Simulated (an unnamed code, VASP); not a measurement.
HgTe: VASP beside the unnamed code

INCAR

```
PREC = Accurate ; ENCUT = 600
EDIFF = 1E-7 ; ISMEAR = 0
SIGMA = 0.02 ; LREAL = F
LASPH = T ; NELM = 60
ALGO = Normal ; ISIF = 3
LWAVE = F ; LCHARG = F
GGA = PE ; IBRION = 2
NSW = 80 ; EDIFFG = -0.01
```

The input KPOINTS:

```
regular mesh
0
Gamma
  1 1 1
```

The input POSCAR:

```
HgTe
1.0
    4.6554375016      0.0000000000      0.0000000000
   -2.3277187508      4.0317271421      0.0000000000
    0.0000000000      0.0000000000     10.4231886400
Hg Te
3 3
Direct
    0.3161415300      0.3161415300      0.0000000000
    0.0000000000      0.6838584700      0.6666666667
    0.6838584700      0.0000000000      0.3333333333
    0.4855709500      0.4855709500      0.5000000000
    0.0000000000      0.5144290500      0.1666666667
    0.5144290500      0.0000000000      0.8333333333
```

Input for the unnamed code:

```yaml
crystal:
  lattice:
    - [4.6554375016, 0.0, 0.0]
    - [-2.3277187508, 4.0317271421, 0.0]
    - [0.0, 0.0, 10.42318864]
  atoms:
    - { symbol: Hg, position: [0.31614153, 0.31614153, 0.0] }
    - { symbol: Hg, position: [0.0, 0.68385847, 0.6666666667] }
    - { symbol: Hg, position: [0.68385847, 0.0, 0.3333333333] }
    - { symbol: Te, position: [0.48557095, 0.48557095, 0.5] }
    - { symbol: Te, position: [0.0, 0.51442905, 0.1666666667] }
    - { symbol: Te, position: [0.51442905, 0.0, 0.8333333333] }
basis:
  ecutwfc: 420
kpoints:
  mp_grid: { grid: [1, 1, 1] }
hamiltonian:
  xc: pbe
scf:
  occupations: { method: gaussian, width: 0.02 }
output:
  forces: true
  stress: true
  eigenvalues: true
relax:
  adjacent_minimum: "off"
  f_tol: 0.01
  max_steps: 60
  cell: { stress_tol: 0.05 }
```

Alike in both runs: task relaxation of cell and atoms; functional PBE; k mesh 1 × 1 × 1; occupations gaussian, width 0.02 eV; no spin polarisation.

|  | VASP | unnamed code |
| --- | --- | --- |
| version | VASP 6.6.1 | unnamed code |
| potentials or method | VASP PAW PBE potentials, release 64 (Hg, Te), cutoff 600 eV | scalar-relativistic, plane waves, PAW |
| valence electrons in the cell | 54 | 108 |

The unnamed code gave:

* gap on the k mesh at the Fermi level, each at its own relaxed structure (eV): 2.52
* relaxed volume (Å³/atom): 71.15
* relaxed cell length with the largest relative difference (Å): 7.785

Which values does VASP return?

gap on the k mesh at the Fermi level, each at its own relaxed structure (eV): 2.48; relaxed volume (Å³/atom): 62.33; relaxed cell length with the largest relative difference (Å): 7.437.

One of these differences is far larger than is usual between the two programs; its cause wasn't traced. VASP's potentials hold 54 valence electrons a cell and the unnamed code's 108, so a difference there can come from the potentials and not from the codes.

The k mesh is coarse, so the values compare programs but aren't converged. Neither program's run includes spin-orbit coupling. Noted on VASP's run: the volume moved by over 15 %.

Time and hardware:

|  | VASP | unnamed code |
| --- | --- | --- |
| wall time | not given | 84 s |
| run on | 1 core | 1 thread |
| processor | Intel Xeon Platinum 8488C (Sapphire Rapids) | AMD EPYC 7R43 (Zen 3) |
| launch command | `mpirun -np 1 vasp_gam > vasp.out` | `dft run input.yaml --threads 1 --pin off --max-ram 2560MiB --backend cpu --events-out ev --progress --plain --runs-dir out` |

Each run was timed once on a host shared with other jobs, which can slow it. The unnamed code's time covers its whole relaxation, of 50 steps. The unnamed code was a development build. These times show the scale of the cost.
